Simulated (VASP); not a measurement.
# GaP in VASP: a series of runs

The runs below take GaP through single point, with LDA.

Program: VASP 6.6.1. These are calculated values, not measurements. Logs are shortened: lines on timing, memory, paths and dates and some standing lists are left out, and cuts for length are marked.

## 1. The cell of the first run

The cell holds a slab with vacuum, 2 atoms: a = 3.684 Å, b = 3.684 Å, c = 28.000 Å, α = 90.00°, β = 90.00°, γ = 120.00°.

## 2. Single point, LDA

File INCAR:

```
SYSTEM = GaP
PREC = Accurate
ENCUT = 400
EDIFF = 1E-6
ISMEAR = 0
SIGMA = 0.02
LREAL = .False.
LASPH = .True.
NELM = 120
ALGO = Normal
ISIF = 2
LWAVE = .False.
LCHARG = .False.
LDIPOL = .True.
IDIPOL = 3
DIPOL = 0.5 0.5 0.500
GGA = CA
NBANDS = 16
GGA_COMPAT = .False.
NELMDL = -8
```

File KPOINTS:

```
regular mesh
0
Gamma
  9 9 1
  0 0 0
```

File POSCAR:

```
GaP
1.0
    3.6840000000      0.0000000000      0.0000000000
   -1.8420000000      3.1904375875      0.0000000000
    0.0000000000      0.0000000000     28.0000000000
Ga P
1 1
Direct
    0.3333333333      0.6666666667      0.5178571429
    0.6666666667      0.3333333333      0.4821428571
```

Potentials or basis: VASP PAW LDA potentials, release 64 (Ga_d, P).

Run with:

```sh
cat potpaw_LDA.64/Ga_d/POTCAR potpaw_LDA.64/P/POTCAR > POTCAR
mpirun -np 1 vasp_std > vasp.out
```

OUTCAR:

```text
SYSTEM = GaP
   PREC = Accurate
   ENCUT = 400
   EDIFF = 1E-6
   ISMEAR = 0
   LREAL = .False.
   LASPH = .True.
   NELM = 120
   ISIF = 2
   GGA = CA
   NELMDL = -8

 ion  position               nearest neighbor table
   1  0.333  0.667  0.518-   2 2.35   2 2.35   2 2.35
   2  0.667  0.333  0.482-   1 2.35   1 2.35   1 2.35

  LATTYP: Found a hexagonal cell.
 ALAT       =     3.6840000000
 C/A-ratio  =     7.6004343105

  Lattice vectors:

 A1 = (   3.6840000000,   0.0000000000,   0.0000000000)
 A2 = (  -1.8420000000,   3.1904375875,   0.0000000000)
 A3 = (   0.0000000000,   0.0000000000,  28.0000000000)

Analysis of symmetry for initial positions (statically):
=====================================================================
 Subroutine PRICEL returns:
 Original cell was already a primitive cell.

 Routine SETGRP: Setting up the symmetry group for a
 hexagonal supercell.

 Subroutine GETGRP returns: Found  6 space group operations
 (whereof  6 operations were pure point group operations)
 out of a pool of 24 trial point group operations.

The static configuration has the point symmetry C_3v.

Analysis of symmetry for dynamics (positions and initial velocities):
=====================================================================
 Subroutine PRICEL returns:
 Original cell was already a primitive cell.

 Routine SETGRP: Setting up the symmetry group for a
 hexagonal supercell.

 Subroutine GETGRP returns: Found  6 space group operations
 (whereof  6 operations were pure point group operations)
 out of a pool of 24 trial point group operations.

The dynamic configuration has the point symmetry C_3v.

 Subroutine INISYM returns: Found  6 space group operations
 (whereof  6 operations are pure point group operations),
 and found     1 'primitive' translations

----------------------------------------------------------------------------------------

                                     Primitive cell

  volume of cell :     329.1000

  direct lattice vectors                    reciprocal lattice vectors
     3.684000000  0.000000000  0.000000000     0.271444083  0.156718314  0.000000000
    -1.842000000  3.190437587  0.000000000     0.000000000  0.313436628  0.000000000
     0.000000000  0.000000000 28.000000000     0.000000000  0.000000000  0.035714286

  length of vectors
     3.684000000  3.684000000 28.000000000     0.313436628  0.313436628  0.035714286

  position of ions in fractional coordinates (direct lattice)
     0.333333333  0.666666667  0.517857143
     0.666666667  0.333333333  0.482142857

  ion indices of the primitive-cell ions
   primitive index   ion index
                 1           1
                 2           2

----------------------------------------------------------------------------------------

 KPOINTS: regular mesh

Automatic generation of k-mesh.
 Grid dimensions read from file:
 generate k-points for:    9    9    1

 Generating k-lattice:

  Cartesian coordinates                     Fractional coordinates (reciprocal lattice)
     0.030160454  0.017413146  0.000000000     0.111111111  0.000000000  0.000000000
     0.000000000  0.034826292  0.000000000     0.000000000  0.111111111  0.000000000
     0.000000000  0.000000000  0.035714286     0.000000000  0.000000000  1.000000000

  Length of vectors
     0.034826292  0.034826292  0.035714286

  Shift w.r.t. Gamma in fractional coordinates (k-lattice)
     0.000000000  0.000000000  0.000000000

 Subroutine IBZKPT returns following result:
 ===========================================

 Found     12 irreducible k-points:

 Following reciprocal coordinates:
            Coordinates               Weight
  0.000000  0.000000  0.000000      1.000000
  0.111111 -0.000000  0.000000      6.000000
  0.222222 -0.000000  0.000000      6.000000
  0.333333 -0.000000  0.000000      6.000000
  0.444444 -0.000000  0.000000      6.000000
  0.111111  0.111111  0.000000      6.000000
  0.222222  0.111111  0.000000     12.000000
  0.333333  0.111111  0.000000     12.000000
  0.444444  0.111111  0.000000      6.000000
  0.222222  0.222222  0.000000      6.000000
  0.333333  0.222222  0.000000     12.000000
  0.333333  0.333333  0.000000      2.000000
   k-points           NKPTS =     12   k-points in BZ     NKDIM =     12   number of bands    NBANDS=     16
   number of dos      NEDOS =    301   number of ions     NIONS =      2
   total plane-waves  NPLWV = 110592
   dimension x,y,z NGX =    24 NGY =   24 NGZ =  192
   dimension x,y,z NGXF=    48 NGYF=   48 NGZF=  384
   ions per type =               1   1
   NGX,Y,Z   is equivalent  to a cutoff of  10.83, 10.83, 11.40 a.u.
   NGXF,Y,Z  is equivalent  to a cutoff of  21.66, 21.66, 22.80 a.u.
 SYSTEM =  GaP
   PREC   = accura    normal or accurate (medium, high low for compatibility)
   ISTART =      0    job   : 0-new  1-cont  2-samecut
   ICHARG =      2    charge: 1-file 2-atom 10-const
   ISPIN  =      1    spin polarized calculation?
   LNONCOLLINEAR =      F non collinear calculations
   LSORBIT =      F    spin-orbit coupling
   LASPH  =      T    aspherical Exc in radial PAW
   ENCUT  =  400.0 eV  29.40 Ry    5.42 a.u.   6.01  6.01 45.66*2*pi/ulx,y,z
   NELM   =    120;   NELMIN=  2; NELMDL= -8     # of ELM steps
   EDIFF  = 0.1E-05   stopping-criterion for ELM
   LREAL  =      F    real-space projection
   EDIFFG = 0.1E-04   stopping-criterion for IOM
   NSW    =      0    number of steps for IOM
   IBRION =     -1    ionic relax: 0-MD 1-quasi-New 2-CG
   NFREE  =      0    steps in history (QN), initial steepest desc. (CG)
   ISIF   =      2    stress and relaxation
   ISYM   =      2    0-nonsym 1-usesym 2-fastsym
   POTIM  = 0.5000    time-step for ionic-motion
   TEBEG  =    0.0;   TEEND  =   0.0 temperature during run
   PSTRESS=    0.0 pullay stress
   NELECT =      18.0000    total number of electrons
   NUPDOWN=      -1.0000    fix difference up-down
   EMIN   =  10.00;   EMAX   =-10.00  energy-range for DOS
   EFERMI =   0.00;   METHOD = LEGACY
   ISMEAR =     0;   SIGMA  =   0.02  broadening in eV -4-tet -1-fermi 0-gaus
   EFERMI_NEDOS =   21; number of points for ismear=-14 and -15
   IALGO  =     38    algorithm
   IMIX   =      4    mixing-type and parameters
     AMIX     =   0.40;   BMIX     =  1.00
     AMIX_MAG =   1.60;   BMIX_MAG =  1.00
  volume/ion in A,a.u.               =     164.55      1110.44
  Fermi-wavevector in a.u.,A,eV,Ry     =   0.621426  1.174326  5.254172  0.386171
  Thomas-Fermi vector in A             =   1.680927
   LORBIT       =      0    0 simple, 1 ext, 2 COOP (PROOUT), +10 PAW based schemes
   GGA     = CA    functional components
   LHFCALC =     F    Hartree Fock is set to
   AEXX    =    0.0000 exact exchange contribution
   IVDW    =     0    specifies the selected vdW correction
   LEPSILON=     F    determine dielectric tensor
   LRPA    =     F    only Hartree local field effects (RPA)
 non-spin polarized calculation
 Gauss-broadening in eV      SIGMA  =   0.02
  energy-cutoff  :      400.00
  volume of cell :      329.10
 maximum number of plane-waves:      6024
   NGX = 13   NGY = 13   NGZ = 91

 dipolmoment           0.000000      0.000000      0.000004 electrons x Angstroem

 number of electron      18.0000002 magnetization

 dipolmoment           0.000000      0.000000     -0.101992 electrons x Angstroem

 Free energy of the ion-electron system (eV)
  ---------------------------------------------------
  ext. energy  EPLUGINS =         0.00000000
  ---------------------------------------------------
  free energy    TOTEN  =        -8.71992537 eV

  energy without entropy =       -8.71992439  energy(sigma->0) =       -8.71992488

 E-fermi :  -2.9026     XC(G=0):  -1.7691

 val. band max:       -2.9530690927   @ k =   0.0000   0.0000   0.0000
 cond. band min:      -2.8481213425   @ k =   0.4444   0.1111   0.0000
 fundamental gap:      0.1049477502
 Fermi energy:        -2.9025617743

 k-point     1 :       0.0000    0.0000    0.0000
  band No.  band energies     occupation
      1     -18.0711      2.00000
      2     -18.0126      2.00000
      3     -18.0126      2.00000
      4     -17.9051      2.00000
      5     -17.9051      2.00000
      6     -14.7270      2.00000
[... 8 lines left out ...]
     15       1.7615      0.00000
     16       1.9998      0.00000

 k-point     2 :       0.1111   -0.0000    0.0000
  band No.  band energies     occupation
      1     -18.0690      2.00000
      2     -18.0188      2.00000
      3     -18.0125      2.00000
      4     -17.9073      2.00000
      5     -17.8992      2.00000
      6     -14.5726      2.00000
[... 8 lines left out ...]
     15       1.8758      0.00000
     16       2.0727      0.00000

 k-point     3 :       0.2222   -0.0000    0.0000
  band No.  band energies     occupation
      1     -18.0717      2.00000
      2     -18.0267      2.00000
      3     -18.0128      2.00000
      4     -17.9127      2.00000
      5     -17.8838      2.00000
      6     -14.1240      2.00000
[... 8 lines left out ...]
     15       2.2786      0.00000
     16       2.7286      0.00000

 k-point     4 :       0.3333   -0.0000    0.0000
  band No.  band energies     occupation
      1     -18.0872      2.00000
      2     -18.0232      2.00000
      3     -18.0136      2.00000
      4     -17.9181      2.00000
      5     -17.8653      2.00000
      6     -13.4452      2.00000
[... 8 lines left out ...]
     15       3.1420      0.00000
     16       3.4442      0.00000
[... 96 lines left out ...]
 k-point    10 :       0.2222    0.2222    0.0000
  band No.  band energies     occupation
      1     -18.0891      2.00000
      2     -18.0219      2.00000
      3     -18.0163      2.00000
      4     -17.9128      2.00000
      5     -17.8676      2.00000
      6     -13.0718      2.00000
[... 8 lines left out ...]
     15       3.1604      0.00000
     16       3.6852      0.00000

 k-point    11 :       0.3333    0.2222    0.0000
  band No.  band energies     occupation
      1     -18.0957      2.00000
      2     -18.0233      2.00000
      3     -18.0131      2.00000
      4     -17.9101      2.00000
      5     -17.8654      2.00000
      6     -12.4742      2.00000
[... 8 lines left out ...]
     15       3.9749      0.00000
     16       4.2797      0.00000

 k-point    12 :       0.3333    0.3333    0.0000
  band No.  band energies     occupation
      1     -18.0956      2.00000
      2     -18.0262      2.00000
      3     -18.0107      2.00000
      4     -17.9041      2.00000
      5     -17.8711      2.00000
      6     -12.2249      2.00000
[... 8 lines left out ...]
     15       4.5708      0.00000
     16       5.2573      0.00000

------------------------ aborting loop because EDIFF is reached ----------------------------------------

 vacuum level on the upper side and lower side of the slab       (xc-potential included)        -0.776         0.762

  FORCE on cell =-STRESS in cart. coord.  units (eV):
  Direction    XX          YY          ZZ          XY          YZ          ZX
  --------------------------------------------------------------------------------------
  -------------------------------------------------------------------------------------
  Total        0.1870017      0.1870017     -2.3448823      0.0000000      0.0000000      0.0000000
  in kB        0.9103916      0.9103916    -11.4157309      0.0000000      0.0000000      0.0000000
  external PRESSURE =      -3.1983159 kB  Pullay stress =       0.0000000 kB

 VOLUME and BASIS-vectors are now :
 -----------------------------------------------------------------------------
  energy-cutoff  :      400.00
  volume of cell :      329.10
      direct lattice vectors                 reciprocal lattice vectors
     3.684000000  0.000000000  0.000000000     0.271444083  0.156718314  0.000000000
    -1.842000000  3.190437587  0.000000000     0.000000000  0.313436628  0.000000000
     0.000000000  0.000000000 28.000000000     0.000000000  0.000000000  0.035714286

 POSITION                                       TOTAL-FORCE (eV/Angst)
 -----------------------------------------------------------------------------------
     -0.00000      2.12696     14.50000         0.000000     -0.000000     -2.289873
      1.84200      1.06348     13.50000        -0.000000      0.000000      2.289873
 -----------------------------------------------------------------------------------
    total drift:                               -0.000000      0.000001      0.001830

  FREE ENERGIE OF THE ION-ELECTRON SYSTEM (eV)
  ---------------------------------------------------
  free  energy   TOTEN  =        -8.7199253690 eV

  energy  without entropy=       -8.7199243894  energy(sigma->0) =       -8.71992488

 vacuum level on the upper side and lower side of the slab         0.304         1.877
```

Wall time 64 s (1 thread of Intel Xeon 8481C, shared host); peak memory 0.27 GiB.

What came out:

```yaml
Free_energy: -8.7199 eV
Largest_force: 2.290 eV/Å
Band_gap_on_the_k_mesh: 0.10 eV (least direct gap 0.56 eV)
```

Forces on the atoms (eV/Å):
```
Ga   0.000  0.000 -2.290
P    0.000  0.000  2.290
```

Levels at points of the mesh, in eV from the valence-band top:
| k point | band 7 | band 8 | band 9 | band 10 | band 11 | band 12 |
| --- | --- | --- | --- | --- | --- | --- |
| (0.00, 0.00, 0.00) | -4.49 | 0.00 | 0.00 | 0.56 | 2.94 | 3.39 |

Caveat: semilocal functionals underestimate gaps, and a narrow one can read as zero.

## 3. Single point, LDA

This run uses another cell than the first one.

File INCAR:

```
  PREC = Accurate
  ENCUT = 400
  EDIFF = 1E-6
  ISMEAR = 0
  SIGMA = 0.02
  LREAL = False
  LASPH = True
  NELM = 120
  ALGO = Normal
  ISIF = 2
  LWAVE = False
  LCHARG = False
  LDIPOL = True
  IDIPOL = 3
  DIPOL = 0.5 0.5 0.500
  GGA = CA
  NBANDS = 16
  GGA_COMPAT = False
  NELMDL = -8
```

File KPOINTS:

```
Automatic mesh
0
Gamma
  9 9 1
```

File POSCAR:

```
GaP
1.0
    3.6350000000      0.0000000000      0.0000000000
   -1.8175000000      3.1480023428      0.0000000000
    0.0000000000      0.0000000000     28.0000000000
Ga P
1 1
Direct
    0.3333333333      0.6666666667      0.5101964286
    0.6666666667      0.3333333333      0.4898035714
```

Potentials or basis: VASP PAW LDA potentials, release 64 (Ga_d, P).

Run with:

```sh
cat potpaw_LDA.64/Ga_d/POTCAR potpaw_LDA.64/P/POTCAR > POTCAR
mpirun -np 1 vasp_std > vasp.out
```

Run time: 36 s. Hardware: 1 thread of Intel Xeon 8481C, shared host; peak memory 0.26 GiB.

It converged, with:

```yaml
Free_energy: -9.1192 eV
Largest_force: 0.030 eV/Å
Band_gap_on_the_k_mesh: 1.71 eV (least direct gap 2.04 eV)
```

Forces on the atoms (eV/Å):
```
Ga   0.000  0.000  0.030
P    0.000  0.000 -0.030
```

Levels at points of the mesh, in eV from the valence-band top:
```csv
k point,band 6,band 7,band 8,band 9,band 10,band 11,band 12,band 13
"(0.00, 0.00, 0.00)",-11.80,-3.19,0.00,0.00,2.55,3.73,4.71,5.08
```
